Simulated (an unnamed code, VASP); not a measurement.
## One calculation of GePtN4, two programs

```
CELL_PARAMETERS angstrom
3.71090 0.00000 0.00000
0.00000 3.71090 0.00000
0.00000 0.00000 9.44874
ATOMIC_POSITIONS crystal
Ge 0.50000 0.50000 0.50000
Pt 0.00000 0.00000 0.00000
N 0.50000 0.00000 0.00000
N 0.00000 0.50000 0.00000
N 0.00000 0.00000 0.43680
N 0.00000 0.00000 0.56320
```

Alike in both runs: functional PBE; k mesh 10 × 10 × 4; occupations gaussian, width 0.1 eV; no spin polarisation.

The unnamed code relaxed the structure, and its values are those at the end. VASP's run is a single point on that final structure, the one shown.

|  | VASP | unnamed code |
| --- | --- | --- |
| version | VASP 6.6.1 | unnamed code |
| potentials or method | VASP PAW PBE potentials, release 64 (Ge_d, Pt, N) | scalar-relativistic, plane waves, PAW |
| plane-wave cutoff (eV) | 520 | 420 |
| valence electrons in the cell | 44 | 52 |

|  | VASP | unnamed code | unnamed code less VASP |
| --- | --- | --- | --- |
| gap on the k mesh at the Fermi level (eV) | none | none | - |
| pressure (GPa) | 0.1 | 0.0 | -0.07 |
| rms of the force components (eV/Å) | 0.165 | 0.001 | -0.1638 |

A gap of «none» marks a metal or a gap that the smearing closes. One of these differences is far larger than is usual between the two programs; its cause wasn't traced. VASP's potentials hold 44 valence electrons a cell and the unnamed code's 52, so a difference there can come from the potentials and not from the codes.

Spin-orbit coupling is off throughout. Noted on VASP's run: the standard files for N, O and F lose accuracy on very short bonds.

Cost of the runs:

|  | unnamed code | VASP |
| --- | --- | --- |
| wall time | 258 s | not given |
| run on | 1 thread | 1 core |
| processor | Arm Neoverse V1 | Intel Xeon 8259CL |
| launch command | `dft run input.yaml --threads 1 --pin off --max-ram 2560MiB --backend cpu --events-out ev --progress --plain --runs-dir out` | `mpirun -np 1 vasp_std > vasp.out` |

Each run was timed once on a shared host, so it is rough. The unnamed code's time covers its whole relaxation, of 16 steps. The unnamed code was a development build. These times show the scale of the cost.
